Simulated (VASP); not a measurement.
A run of VASP 6.6.1 is set up as follows.

Contents of INCAR:

```
SYSTEM = GaSb
  ALGO = Normal
  EDIFF = 1E-6
  ENCUT = 520
  GGA = PE
  ISIF = 2
  ISMEAR = 0
  LASPH = .TRUE.
  LCHARG = .TRUE.
  LELF = .TRUE.
  LREAL = .FALSE.
  LVHAR = .TRUE.
  LWAVE = .FALSE.
  NBANDS = 16
  NELM = 80
  PREC = Accurate
  SIGMA = 0.15
```

KPOINTS

```
k-points
0
G
  16 16 16
  0 0 0
```

File POSCAR:

```
GaSb
1.0
   -2.8950000000      2.8950000000      1.5179000000
    2.8950000000     -2.8950000000      1.5179000000
    2.8950000000      2.8950000000     -1.5179000000
Ga Sb
1 1
Direct
    0.2500000000      0.7500000000      0.5000000000
    0.0000000000      0.0000000000      0.0000000000
```

Potentials or basis: VASP PAW PBE potentials, release 64 (Ga_d, Sb).

Run with:

```sh
$ cat potpaw_PBE.64/Ga_d/POTCAR potpaw_PBE.64/Sb/POTCAR > POTCAR
$ mpirun -np 1 vasp_std > vasp.out
```

Q: Predict the pressure.

A: -2.1 GPa.

Q: Predict the band gap on the k mesh.

A: Zero (bands 9 and 10 overlap by 3.90 eV).

Stress tensor (GPa, compression positive):
```
-3.55  0.00  0.00
 0.00 -3.55  0.00
 0.00  0.00  0.76
```

Caveat: spin-orbit coupling is left out, which moves the levels of the heavy elements.

Timing: the PBE single point behind this (2 atoms in its input) took 2.2 min of wall time on one MPI rank of Intel Xeon Platinum 8488C (Sapphire Rapids). The host was shared, so the time is rough.
